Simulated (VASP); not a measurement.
# La2O3 (P-3m1) in VASP: further runs

La2O3 is run at these levels: LDA; tasks: single point.

Program: VASP 6.6.1. These are calculated values, not measurements. Logs are shortened: lines on timing, memory, paths and dates and some standing lists are left out, and cuts for length are marked.

## 1. The cell of the first run

The structure is trigonal, space group P-3m1 (No. 164). The conventional cell has a = 3.883 Å, b = 3.883 Å, c = 5.951 Å, α = 90.00°, β = 90.00°, γ = 120.00°. La (site symmetry 3m) has 7 O at 2.33 to 2.67 Å within 3.1 Å. Within 3.5 Å of O (site symmetry -3m) lie 6 La at 2.67 Å and 6 O at 3.07 Å. O (site symmetry 3m) has 4 La at 2.33 to 2.40 Å and 6 O at 2.84 to 3.07 Å within 3.1 Å.

## 2. Single point, LDA

INCAR reads:

```
SYSTEM = La2O3
ALGO     = Normal         ! electronic algorithm
EDIFF    = 1E-6           ! SCF threshold, eV
ENCUT    = 600            ! plane-wave cutoff, eV
GGA      = CA             ! functional
GGA_COMPAT= .FALSE.      
ISIF     = 2              ! what is computed and relaxed
ISMEAR   = 0              ! smearing method
LASPH    = .TRUE.         ! aspherical terms in the spheres
LCHARG   = .FALSE.        ! write CHGCAR
LMAXMIX  = 6              ! l up to which the mixer works
LREAL    = .FALSE.        ! projectors in reciprocal space
LWAVE    = .FALSE.        ! write WAVECAR
NBANDS   = 28             ! bands
NELM     = 200            ! most SCF steps
PREC     = Accurate       ! precision mode
SIGMA    = 0.02           ! smearing width, eV
```

KPOINTS reads:

```
k-points
0
G
  9 9 4
  0 0 0
```

POSCAR reads:

```
La2O3
1.0
    3.8830421610      0.0000000000      0.0000000000
   -1.9415210805      3.3628131554      0.0000000000
    0.0000000000      0.0000000000      5.9509209219
La O
2 3
Direct
    0.3333333333      0.6666666667      0.2439838130
    0.6666666667      0.3333333333      0.7560161870
    0.0000000000      0.0000000000      0.0000000000
    0.3333333333      0.6666666667      0.6465902740
    0.6666666667      0.3333333333      0.3534097260
```

Potentials or basis: VASP PAW LDA potentials, release 64 (La, O).

Command:

```
cat potpaw_LDA.64/La/POTCAR potpaw_LDA.64/O/POTCAR > POTCAR
mpirun -np 1 vasp_std > vasp.out
```

OUTCAR:

```text
SYSTEM = La2O3
   EDIFF = 1E-6
   ENCUT = 600
   GGA = CA
   ISIF = 2
   ISMEAR = 0
   LASPH = .TRUE.
   LREAL = .FALSE.
   NELM = 200
   PREC = Accurate

 ion  position               nearest neighbor table
   1  0.333  0.667  0.244-   5 2.33   5 2.33   5 2.33   4 2.40   3 2.67   3 2.67   3 2.67   2 3.67
                             2 3.67   2 3.67
   2  0.667  0.333  0.756-   4 2.33   4 2.33   4 2.33   5 2.40   3 2.67   3 2.67   3 2.67   1 3.67
                             1 3.67   1 3.67
   3  0.000  0.000  0.000-   1 2.67   2 2.67   2 2.67   1 2.67   2 2.67   1 2.67
   4  0.333  0.667  0.647-   2 2.33   2 2.33   2 2.33   1 2.40
   5  0.667  0.333  0.353-   1 2.33   1 2.33   1 2.33   2 2.40

  LATTYP: Found a hexagonal cell.
 ALAT       =     3.8830421610
 C/A-ratio  =     1.5325408984

  Lattice vectors:

 A1 = (   3.8830421610,   0.0000000000,   0.0000000000)
 A2 = (  -1.9415210805,   3.3628131554,   0.0000000000)
 A3 = (   0.0000000000,   0.0000000000,   5.9509209219)

Analysis of symmetry for initial positions (statically):
=====================================================================
 Subroutine PRICEL returns:
 Original cell was already a primitive cell.

 Routine SETGRP: Setting up the symmetry group for a
 hexagonal supercell.

 Subroutine GETGRP returns: Found 12 space group operations
 (whereof 12 operations were pure point group operations)
 out of a pool of 24 trial point group operations.

The static configuration has the point symmetry D_3d.

Analysis of symmetry for dynamics (positions and initial velocities):
=====================================================================
 Subroutine PRICEL returns:
 Original cell was already a primitive cell.

 Routine SETGRP: Setting up the symmetry group for a
 hexagonal supercell.

 Subroutine GETGRP returns: Found 12 space group operations
 (whereof 12 operations were pure point group operations)
 out of a pool of 24 trial point group operations.

The dynamic configuration has the point symmetry D_3d.

 Subroutine INISYM returns: Found 12 space group operations
 (whereof 12 operations are pure point group operations),
 and found     1 'primitive' translations

----------------------------------------------------------------------------------------

                                     Primitive cell

  volume of cell :      77.7068

  direct lattice vectors                    reciprocal lattice vectors
     3.883042161  0.000000000  0.000000000     0.257530039  0.148685037  0.000000000
    -1.941521081  3.362813155  0.000000000     0.000000000  0.297370075  0.000000000
     0.000000000  0.000000000  5.950920922     0.000000000  0.000000000  0.168041218

  length of vectors
     3.883042161  3.883042161  5.950920922     0.297370075  0.297370075  0.168041218

  position of ions in fractional coordinates (direct lattice)
     0.333333333  0.666666667  0.243983813
     0.666666667  0.333333333  0.756016187
     0.000000000  0.000000000  0.000000000
     0.333333333  0.666666667  0.646590274
     0.666666667  0.333333333  0.353409726

  ion indices of the primitive-cell ions
   primitive index   ion index
                 1           1
                 2           2
                 3           3
                 4           4
                 5           5

----------------------------------------------------------------------------------------

 KPOINTS: k-points

Automatic generation of k-mesh.
 Grid dimensions read from file:
 generate k-points for:    9    9    4

 Generating k-lattice:

  Cartesian coordinates                     Fractional coordinates (reciprocal lattice)
     0.028614449  0.016520560  0.000000000     0.111111111  0.000000000  0.000000000
     0.000000000  0.033041119  0.000000000     0.000000000  0.111111111  0.000000000
     0.000000000  0.000000000  0.042010305     0.000000000  0.000000000  0.250000000

  Length of vectors
     0.033041119  0.033041119  0.042010305

  Shift w.r.t. Gamma in fractional coordinates (k-lattice)
     0.000000000  0.000000000  0.000000000

 Subroutine IBZKPT returns following result:
 ===========================================

 Found     43 irreducible k-points:

 Following reciprocal coordinates:
            Coordinates               Weight
  0.000000  0.000000  0.000000      1.000000
  0.111111  0.000000  0.000000      6.000000
  0.222222 -0.000000  0.000000      6.000000
  0.333333 -0.000000  0.000000      6.000000
  0.444444 -0.000000  0.000000      6.000000
  0.111111  0.111111  0.000000      6.000000
[... 16 lines left out ...]
  0.222222  0.111111  0.250000     12.000000
 -0.111111  0.333333  0.250000     12.000000
 [... further k-points ...]
   k-points           NKPTS =     43   k-points in BZ     NKDIM =     43   number of bands    NBANDS=     28
   number of dos      NEDOS =    301   number of ions     NIONS =      5
   total plane-waves  NPLWV =  49152
   dimension x,y,z NGX =    32 NGY =   32 NGZ =   48
   dimension x,y,z NGXF=    64 NGYF=   64 NGZF=   96
   ions per type =               2   3
   NGX,Y,Z   is equivalent  to a cutoff of  13.70, 13.70, 13.41 a.u.
   NGXF,Y,Z  is equivalent  to a cutoff of  27.40, 27.40, 26.82 a.u.
 SYSTEM =  La2O3
   PREC   = accura    normal or accurate (medium, high low for compatibility)
   ISTART =      0    job   : 0-new  1-cont  2-samecut
   ICHARG =      2    charge: 1-file 2-atom 10-const
   ISPIN  =      1    spin polarized calculation?
   LNONCOLLINEAR =      F non collinear calculations
   LSORBIT =      F    spin-orbit coupling
   LASPH  =      T    aspherical Exc in radial PAW
   ENCUT  =  600.0 eV  44.10 Ry    6.64 a.u.   7.76  7.76 11.89*2*pi/ulx,y,z
   NELM   =    200;   NELMIN=  2; NELMDL= -5     # of ELM steps
   EDIFF  = 0.1E-05   stopping-criterion for ELM
   LREAL  =      F    real-space projection
   EDIFFG = 0.1E-04   stopping-criterion for IOM
   NSW    =      0    number of steps for IOM
   IBRION =     -1    ionic relax: 0-MD 1-quasi-New 2-CG
   NFREE  =      0    steps in history (QN), initial steepest desc. (CG)
   ISIF   =      2    stress and relaxation
   ISYM   =      2    0-nonsym 1-usesym 2-fastsym
   POTIM  = 0.5000    time-step for ionic-motion
   TEBEG  =    0.0;   TEEND  =   0.0 temperature during run
   PSTRESS=    0.0 pullay stress
   NELECT =      40.0000    total number of electrons
   NUPDOWN=      -1.0000    fix difference up-down
   EMIN   =  10.00;   EMAX   =-10.00  energy-range for DOS
   EFERMI =   0.00;   METHOD = LEGACY
   ISMEAR =     0;   SIGMA  =   0.02  broadening in eV -4-tet -1-fermi 0-gaus
   EFERMI_NEDOS =   21; number of points for ismear=-14 and -15
   IALGO  =     38    algorithm
   IMIX   =      4    mixing-type and parameters
     AMIX     =   0.40;   BMIX     =  1.00
     AMIX_MAG =   1.60;   BMIX_MAG =  1.00
  volume/ion in A,a.u.               =      15.54       104.88
  Fermi-wavevector in a.u.,A,eV,Ry     =   1.312024  2.479366 23.421168  1.721407
  Thomas-Fermi vector in A             =   2.442445
   LORBIT       =      0    0 simple, 1 ext, 2 COOP (PROOUT), +10 PAW based schemes
   GGA     = CA    functional components
   LHFCALC =     F    Hartree Fock is set to
   AEXX    =    0.0000 exact exchange contribution
   IVDW    =     0    specifies the selected vdW correction
   LEPSILON=     F    determine dielectric tensor
   LRPA    =     F    only Hartree local field effects (RPA)
 non-spin polarized calculation
 Gauss-broadening in eV      SIGMA  =   0.02
  energy-cutoff  :      600.00
  volume of cell :       77.71
 maximum number of plane-waves:      2621
 NGX is ok and might be reduce to    32

 number of electron      39.9999994 magnetization

 Free energy of the ion-electron system (eV)
  ---------------------------------------------------
  ext. energy  EPLUGINS =         0.00000000
  ---------------------------------------------------
  free energy    TOTEN  =       -45.90518381 eV

  energy without entropy =      -45.90518381  energy(sigma->0) =      -45.90518381

 E-fermi :   6.3583     XC(G=0): -11.1855

 val. band max:        6.1832211712   @ k =   0.4444  -0.0000   0.5000
 cond. band min:       9.9332304480   @ k =   0.3333   0.3333   0.0000
 fundamental gap:      3.7500092767
 Fermi energy:         6.3582582942

 k-point     1 :       0.0000    0.0000    0.0000
  band No.  band energies     occupation
      1     -23.3137      2.00000
      2     -22.9824      2.00000
      3     -10.7217      2.00000
      4      -9.2781      2.00000
      5      -8.8533      2.00000
      6      -6.8109      2.00000
[... 20 lines left out ...]
     27      11.6680      0.00000
     28      11.9488      0.00000

 k-point     2 :       0.1111    0.0000    0.0000
  band No.  band energies     occupation
      1     -23.2868      2.00000
      2     -22.9723      2.00000
      3     -10.7047      2.00000
      4      -9.5440      2.00000
      5      -9.0719      2.00000
      6      -6.8740      2.00000
[... 20 lines left out ...]
     27      11.7651      0.00000
     28      11.9317      0.00000

 k-point     3 :       0.2222   -0.0000    0.0000
  band No.  band energies     occupation
      1     -23.2149      2.00000
      2     -22.9490      2.00000
      3     -10.7243      2.00000
      4     -10.0992      2.00000
      5      -9.3587      2.00000
      6      -7.0172      2.00000
[... 20 lines left out ...]
     27      11.8031      0.00000
     28      11.8569      0.00000

 k-point     4 :       0.3333   -0.0000    0.0000
  band No.  band energies     occupation
      1     -23.1233      2.00000
      2     -22.9301      2.00000
      3     -10.8707      2.00000
      4     -10.6263      2.00000
      5      -9.3315      2.00000
      6      -7.1622      2.00000
[... 20 lines left out ...]
     27      11.7375      0.00000
     28      11.7550      0.00000

 k-point     5 :       0.4444   -0.0000    0.0000
  band No.  band energies     occupation
      1     -23.0504      2.00000
      2     -22.9295      2.00000
      3     -11.0036      2.00000
      4     -10.9429      2.00000
      5      -9.1317      2.00000
      6      -7.4990      2.00000
[... 20 lines left out ...]
     27      11.6811      0.00000
     28      11.7185      0.00000

 k-point     6 :       0.1111    0.1111    0.0000
  band No.  band energies     occupation
      1     -23.2373      2.00000
      2     -22.9555      2.00000
      3     -10.7067      2.00000
      4      -9.9259      2.00000
      5      -9.3315      2.00000
      6      -6.9887      2.00000
[... 463 lines left out ...]
      5      -8.9250      2.00000
      6      -7.3618      2.00000
[... 20 lines left out ...]
     27      11.6803      0.00000
     28      11.7063      0.00000

 k-point    22 :       0.1111    0.1111    0.2500
  band No.  band energies     occupation
      1     -23.1977      2.00000
      2     -22.9981      2.00000
      3     -10.7015      2.00000
      4      -9.9883      2.00000
      5      -9.2163      2.00000
      6      -6.9553      2.00000
[... 20 lines left out ...]
     27      11.6924      0.00000
     28      11.8841      0.00000

 k-point    23 :       0.2222    0.1111    0.2500
  band No.  band energies     occupation
      1     -23.1233      2.00000
      2     -22.9678      2.00000
      3     -10.8697      2.00000
      4     -10.4423      2.00000
      5      -9.3483      2.00000
      6      -7.1436      2.00000
[... 20 lines left out ...]
     27      11.7043      0.00000
     28      11.8388      0.00000

 k-point    24 :      -0.1111    0.3333    0.2500
  band No.  band energies     occupation
      1     -23.1240      2.00000
      2     -22.9671      2.00000
      3     -10.8746      2.00000
      4     -10.5133      2.00000
      5      -9.1554      2.00000
      6      -7.2095      2.00000
[... 20 lines left out ...]
     27      11.7152      0.00000
     28      11.8165      0.00000

 [... further k-points ...]

------------------------ aborting loop because EDIFF is reached ----------------------------------------

  FORCE on cell =-STRESS in cart. coord.  units (eV):
  Direction    XX          YY          ZZ          XY          YZ          ZX
  --------------------------------------------------------------------------------------
  -------------------------------------------------------------------------------------
  Total       -0.0987706     -0.0987706     -0.1035622      0.0000000      0.0000000      0.0000000
  in kB       -2.0364760     -2.0364760     -2.1352710      0.0000000      0.0000000      0.0000000
  external PRESSURE =      -2.0694077 kB  Pullay stress =       0.0000000 kB

 VOLUME and BASIS-vectors are now :
 -----------------------------------------------------------------------------
  energy-cutoff  :      600.00
  volume of cell :       77.71
      direct lattice vectors                 reciprocal lattice vectors
     3.883042161  0.000000000  0.000000000     0.257530039  0.148685037  0.000000000
    -1.941521081  3.362813155  0.000000000     0.000000000  0.297370075  0.000000000
     0.000000000  0.000000000  5.950920922     0.000000000  0.000000000  0.168041218

 POSITION                                       TOTAL-FORCE (eV/Angst)
 -----------------------------------------------------------------------------------
     -0.00000      2.24188      1.45193         0.000000     -0.000000     -0.009145
      1.94152      1.12094      4.49899        -0.000000      0.000000      0.009145
      0.00000      0.00000      0.00000        -0.000000      0.000000     -0.000000
     -0.00000      2.24188      3.84781         0.000000      0.000000      0.000174
      1.94152      1.12094      2.10311        -0.000000     -0.000000     -0.000174
 -----------------------------------------------------------------------------------
    total drift:                               -0.000000      0.000000      0.000000

  FREE ENERGIE OF THE ION-ELECTRON SYSTEM (eV)
  ---------------------------------------------------
  free  energy   TOTEN  =       -45.9051838052 eV

  energy  without entropy=      -45.9051838052  energy(sigma->0) =      -45.90518381
```

It took 2.1 min on 1 thread of Intel Xeon 8481C, shared host; peak memory 0.26 GiB.

What came out:

```yaml
Free_energy: -45.9052 eV
Pressure: -0.2 GPa
Largest_force: 0.009 eV/Å
Band_gap_on_the_k_mesh: 3.75 eV (least direct gap 3.80 eV)
```

Forces in eV/Å, atoms in the order of the input:
```
La   0.000  0.000 -0.009
La   0.000  0.000  0.009
O    0.000  0.000  0.000
O    0.000  0.000  0.000
O    0.000  0.000  0.000
```

Levels at points of the mesh, in eV from the valence-band top:
```tsv
k point	band 18	band 19	band 20	band 21	band 22	band 23
(0.00, 0.00, 0.00)	-0.47	-0.47	-0.19	4.28	4.51	4.51
(0.00, 0.00, 0.50)	-0.91	-0.34	-0.34	4.69	4.69	4.69
```

Caveat: spin-orbit coupling is left out, which moves the levels of the heavy elements. A k mesh can miss the band edges.

## 3. Single point, LDA

INCAR reads:

```
PREC = Accurate
ENCUT = 600
EDIFF = 1E-6
ISMEAR = 0
SIGMA = 0.02
LREAL = False
LASPH = True
NELM = 200
ALGO = Normal
ISIF = 2
LWAVE = False
LCHARG = False
NBANDS = 28
GGA_COMPAT = False
LMAXMIX = 6
```

KPOINTS reads:

```
Automatic mesh
0
Gamma
  9 9 4
```

POSCAR is that of step 2.

Potentials or basis: VASP PAW LDA potentials, release 64 (La, O).

Command:

```
cat potpaw_LDA.64/La/POTCAR potpaw_LDA.64/O/POTCAR > POTCAR
mpirun -np 1 vasp_std > vasp.out
```

Wall time 1.8 min (1 thread of Intel Xeon 8481C, shared host); peak memory 0.26 GiB.

The run converged. Its results:

```yaml
Free_energy: -45.9052 eV
Pressure: -0.2 GPa
Largest_force: 0.009 eV/Å
Band_gap_on_the_k_mesh: 3.75 eV (least direct gap 3.80 eV)
```

Forces on the atoms (eV/Å):
```
La   0.000  0.000 -0.009
La   0.000  0.000  0.009
O    0.000  0.000  0.000
O    0.000  0.000  0.000
O    0.000  0.000  0.000
```

Levels at points of the mesh, in eV from the valence-band top:
| k point | band 18 | band 19 | band 20 | band 21 | band 22 | band 23 |
| --- | --- | --- | --- | --- | --- | --- |
| (0.00, 0.00, 0.00) | -0.47 | -0.47 | -0.19 | 4.28 | 4.51 | 4.51 |
| (0.00, 0.00, 0.50) | -0.91 | -0.34 | -0.34 | 4.69 | 4.69 | 4.69 |

Caveat: spin-orbit coupling is left out, which moves the levels of the heavy elements.
